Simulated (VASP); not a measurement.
A run of VASP 6.6.1 is set up as follows.

File INCAR:

```
SYSTEM = Cu
  ALGO = Normal
  EDIFF = 1E-8
  ENCUT = 600
  GGA = PE
  IBRION = 6
  ISIF = 3
  ISMEAR = -1
  LASPH = .True.
  LCHARG = .False.
  LREAL = .False.
  LWAVE = .False.
  NBANDS = 12
  NELM = 60
  NFREE = 2
  NSW = 1
  POTIM = 0.015
  PREC = Accurate
  SIGMA = 0.15
```

KPOINTS

```
k-points
0
Gamma
  20 20 20
  0 0 0
```

File POSCAR:

```
Cu
1.0
    0.0000000000      1.7558812890      1.7558812890
    1.7558812890      0.0000000000      1.7558812890
    1.7558812890      1.7558812890      0.0000000000
Cu
1
Direct
    0.0000000000      0.0000000000      0.0000000000
```

Potentials or basis: VASP PAW PBE potentials, release 64 (Cu).

Run with:

```console
$ cat potpaw_PBE.64/Cu/POTCAR > POTCAR
$ mpirun -np 1 vasp_std > vasp.out
```

Question: Estimate the elastic constants C11, C12, C44.

Answer: 273, 201, 119 GPa.

Question: What does it give for the Voigt bulk modulus?

Answer: 225 GPa.

Clamped-ion elastic tensor (GPa):
```
273 201 201   0   0   0
201 273 201   0   0   0
201 201 273   0   0   0
  0   0   0 119   0   0
  0   0   0   0 119   0
  0   0   0   0   0 119
```

Note on the elastic constants: the cell is under a pressure of 18.6 GPa, the mean of the first three numbers on the first "in kB" line of OUTCAR. By the convention of its IBRION = 6 tables, VASP leaves the pressure out of the nine constants of the upper-left block (C11, C12, …, C33). The slopes of stress against strain, which give the moduli and decide stability, include it. So 18.6 GPa was added to those nine, and the others, such as C44, are unchanged. That makes C11 273 GPa in place of 254, and the Voigt bulk modulus 225 GPa in place of 207.

Caveat: the cell is under stress, which shifts elastic constants.

Cost: the PBE elastic-constant run behind this took 23 min on one MPI rank of Intel Xeon 6975P-C. The host was shared with other jobs.
